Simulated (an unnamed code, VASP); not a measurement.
**One calculation of MgBrF, two programs**

```
Mg F Br
1.0
     3.40487    0.00000    0.00000
    -1.70243    2.94870    0.00000
     0.00000    0.00000   29.37415
Mg F Br
1 1 1
Direct
  0.33333 0.66667 0.31515
  0.66667 0.33333 0.34915
  0.66667 0.33333 0.25487
```

Alike in both runs: task single point; functional PBE; k mesh 12 × 12 × 1; occupations fermi-dirac, width 0.02 eV; no spin polarisation.

|  | VASP | unnamed code |
| --- | --- | --- |
| version | VASP 6.6.1 | unnamed code |
| potentials or method | VASP PAW PBE potentials, release 64 (Mg, F, Br) | plane waves, PAW |
| plane-wave cutoff (eV) | 520 | 420 |
| valence electrons in the cell | 16 | 24 |

VASP gave:

```
gap on the k mesh at the Fermi level (eV) : 1.98
rms of the force components (eV/Å)        : 0.071
```

Q: Estimate the unnamed code's values.

A: gap on the k mesh at the Fermi level (eV): 2.00; rms of the force components (eV/Å): 0.079.

Atom by atom the forces differ by 0.009 eV/Å (rms over components). VASP's potentials hold 16 valence electrons a cell and the unnamed code's 24, so a difference there can come from the potentials and not from the codes.

How long it took:

|  | VASP | unnamed code |
| --- | --- | --- |
| wall time | not given | 3.7 s |
| run on | 1 core | 4 threads |
| processor | Intel Xeon Platinum 8259CL (Skylake/Cascade Lake) | Arm Neoverse V2 |
| launch command | `mpirun -np 1 vasp_std > vasp.out` | `dft run input.yaml --threads 4 --pin off --max-ram 5529MiB --backend cpu --events-out ev --progress --plain --runs-dir out` |

Each run was timed once on a host shared with other jobs, which can slow it. A run may also have computed things that aren't shown. The unnamed code was a development build. These times show the scale of the cost.
